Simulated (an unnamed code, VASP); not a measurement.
## Ge3Te2Pt: VASP beside the unnamed code

INCAR

```
SYSTEM = Ge3Te2Pt
PREC = Accurate
ENCUT = 600
EDIFF = 1E-7
ISMEAR = 0
SIGMA = 0.1
LREAL = .False.
LASPH = .True.
NELM = 60
ALGO = Normal
ISIF = 3
LWAVE = .False.
LCHARG = .False.
GGA = PE
IBRION = 2
NSW = 90
EDIFFG = -0.04
```

The input KPOINTS:

```
regular mesh
0
Gamma
  6 6 2
  0 0 0
```

Contents of POSCAR:

```
Ge3Te2Pt
1.0
    3.6632596200      0.0000000000      0.0000000000
    0.0000000000      3.6632596200      0.0000000000
    0.0000000000      0.0000000000     12.2455718100
Ge Te Pt
3 2 1
Direct
    0.0000000000      0.0000000000      0.0000000000
    0.0000000000      0.0000000000      0.7145522800
    0.0000000000      0.0000000000      0.2854477200
    0.5000000000      0.5000000000      0.8473602500
    0.5000000000      0.5000000000      0.1526397500
    0.5000000000      0.5000000000      0.5000000000
```

Input for the unnamed code:

```yaml
crystal:
  lattice:
    - [3.66325962, 0.0, 0.0]
    - [0.0, 3.66325962, 0.0]
    - [0.0, 0.0, 12.24557181]
  atoms:
    - { symbol: Ge, position: [0.0, 0.0, 0.0] }
    - { symbol: Ge, position: [0.0, 0.0, 0.71455228] }
    - { symbol: Ge, position: [0.0, 0.0, 0.28544772] }
    - { symbol: Te, position: [0.5, 0.5, 0.84736025] }
    - { symbol: Te, position: [0.5, 0.5, 0.15263975] }
    - { symbol: Pt, position: [0.5, 0.5, 0.5] }
basis:
  ecutwfc: 420
kpoints:
  mp_grid: { grid: [6, 6, 2] }
hamiltonian:
  xc: pbe
scf:
  occupations: { method: gaussian, width: 0.1 }
  lower_state_search: "off"
output:
  forces: true
  stress: true
  eigenvalues: true
relax:
  adjacent_minimum: "off"
  f_tol: 0.04
  max_steps: 70
  cell: { stress_tol: 0.4 }
```

Change from the starting cell: species swapped into the MgSc3Ru2 type (P4/mmm, No. 123).

Alike in both runs: task relaxation of cell and atoms; functional PBE; k mesh 6 × 6 × 2; occupations gaussian, width 0.1 eV; no spin polarisation.

|  | VASP | unnamed code |
| --- | --- | --- |
| version | VASP 6.6.1 | unnamed code |
| potentials or method | VASP PAW PBE potentials, release 64 (Ge_d, Te, Pt), cutoff 600 eV | scalar-relativistic, plane waves, PAW |
| valence electrons in the cell | 64 | 92 |

The unnamed code gave:

```
gap on the k mesh at the Fermi level, each at its own relaxed structure (eV)  : none
relaxed volume (Å³/atom)                                                      : 22.00
relaxed length of the cell vector where the two differ most in proportion (Å) : 3.403
```

Task: What did VASP give for the same quantities?

Result: gap on the k mesh at the Fermi level, each at its own relaxed structure (eV): none; relaxed volume (Å³/atom): 22.08; relaxed length of the cell vector where the two differ most in proportion (Å): 3.411.

A gap of «none» marks a metal or a gap that the smearing closes. VASP's potentials hold 64 valence electrons a cell and the unnamed code's 92, so a difference there can come from the potentials and not from the codes.

Spin-orbit coupling is off throughout. Noted on VASP's run: the volume moved by over 15 %.

Time and hardware:

|  | VASP | unnamed code |
| --- | --- | --- |
| wall time | not given | 96 s |
| run on | 1 core | 1 thread |
| processor | AMD EPYC 9R45 (Zen 5) | Intel Xeon Platinum 8375C (Ice Lake) |
| launch command | `mpirun -np 1 vasp_std > vasp.out` | `dft run input.yaml --threads 1 --pin off --max-ram 2560MiB --backend cpu --events-out ev --progress --plain --runs-dir out` |

Each run was timed once on a host shared with other jobs, which can slow it. The unnamed code's time covers its whole relaxation, of 11 steps. The unnamed code was a development build.
